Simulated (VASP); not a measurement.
Wanted: the native input for a VASP 6.6.1 run.

```yaml
Task: single point
Functional: PBE
Potentials_or_basis: VASP PAW PBE potentials, release 64 (Nb_sv, Ag, Cl)
Cutoff: 500 eV
k_mesh: 6 × 6 × 6
Occupations: gaussian, width 0.1 eV
Spin: no spin polarisation
Dipole_correction: no
Further_INCAR_settings: ALGO = Normal; EDIFF = 1e-06; NBANDS = 30
```

The structure of NbAgCl3 lies in POSCAR:

```
NbAgCl3
1.0
    4.9962846813      0.0000000000      0.0000000000
    0.0000000000      4.9962846813      0.0000000000
    0.0000000000      0.0000000000      4.9962846813
Nb Ag Cl
1 1 3
Direct
    0.0000000000      1.0000000000      0.0000000000
    0.5000000000      0.5000000000      0.5000000000
    1.0000000000      0.5000000000      0.5000000000
    0.5000000000      1.0000000000      0.5000000000
    0.5000000000      0.5000000000      0.0000000000
```

These files were run (other wordings do the same):

INCAR

```
PREC     = Accurate       # precision mode
ENCUT    = 500            # plane-wave cutoff, eV
EDIFF    = 1E-6           # SCF threshold, eV
ISMEAR   = 0              # smearing method
SIGMA    = 0.1            # smearing width, eV
LREAL    = False          # projectors in reciprocal space
LASPH    = True           # aspherical terms in the spheres
NELM     = 120            # most SCF steps
ALGO     = Normal         # electronic algorithm
ISIF     = 2              # what is computed and relaxed
LWAVE    = False          # write WAVECAR
LCHARG   = False          # write CHGCAR
GGA      = PE             # functional
NBANDS   = 30             # bands
GGA_COMPAT= False
```

KPOINTS

```
Automatic mesh
0
Gamma
  6 6 6
```

Potentials or basis: VASP PAW PBE potentials, release 64 (Nb_sv, Ag, Cl).

Run with:

```bash
$ cat potpaw_PBE.64/Nb_sv/POTCAR potpaw_PBE.64/Ag/POTCAR potpaw_PBE.64/Cl/POTCAR > POTCAR
$ mpirun -np 1 vasp_std > vasp.out
```

It gave:

- Pressure: 0.0 GPa
- Band gap on the k mesh: zero (an odd number of electrons rules out a gap without spin polarisation)

Caveat: an odd number of electrons without spin polarisation forces a metal; a magnetic or distorted state may lie lower.

It took 90 s on 1 thread of Intel Xeon 8481C, with other jobs on the host, peak memory 0.24 GiB.
